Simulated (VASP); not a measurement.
Here is a VASP 6.6.1 calculation.

File INCAR:

```
SYSTEM = TaS2
  ALGO = Normal
  DIPOL = 0.5 0.5 0.500
  EDIFF = 1E-6
  ENCUT = 400
  GGA = PE
  GGA_COMPAT = .False.
  IDIPOL = 3
  ISIF = 2
  ISMEAR = 0
  IVDW = 12
  LASPH = .True.
  LCHARG = .False.
  LDIPOL = .True.
  LREAL = .False.
  LWAVE = .False.
  NBANDS = 18
  NELM = 120
  NELMDL = -8
  PREC = Accurate
  SIGMA = 0.1
```

KPOINTS

```
k-points
0
Gamma
  15 15 1
  0 0 0
```

POSCAR

```
TaS2
1.0
    3.2100000000      0.0000000000      0.0000000000
   -1.6050000000      2.7799415462      0.0000000000
    0.0000000000      0.0000000000     32.0000000000
Ta S
1 2
Direct
    0.0000000000      0.0000000000      0.5000000000
    0.3333333333      0.6666666667      0.5482031250
    0.6666666667      0.3333333333      0.4517968750
```

Potentials or basis: VASP PAW PBE potentials, release 64 (Ta_pv, S).

Command:

```sh
$ cat potpaw_PBE.64/Ta_pv/POTCAR potpaw_PBE.64/S/POTCAR > POTCAR
$ mpirun -np 1 vasp_std > vasp.out
```

Problem. Predict the dispersion energy per atom.

Solution. -0.311 eV.

Problem. Predict the largest force.

Solution. 1.023 eV/Å.

Problem. What does it give for the band gap on the k mesh?

Solution. Zero (an odd number of electrons rules out a gap without spin polarisation).

Forces on the atoms (eV/Å):
```
Ta   0.000  0.000  0.000
S    0.000  0.000  1.023
S    0.000  0.000 -1.023
```

Caveat: spin-orbit coupling is left out, which moves the levels of the heavy elements; an odd number of electrons without spin polarisation forces a metal; a magnetic or distorted state may lie lower.

Cost: the PBE+D3(BJ) single point behind this (3 atoms in its input) needed 2.9 min (wall time) on one MPI rank of Intel Xeon (Emerald Rapids). The host was shared, so the time is rough.
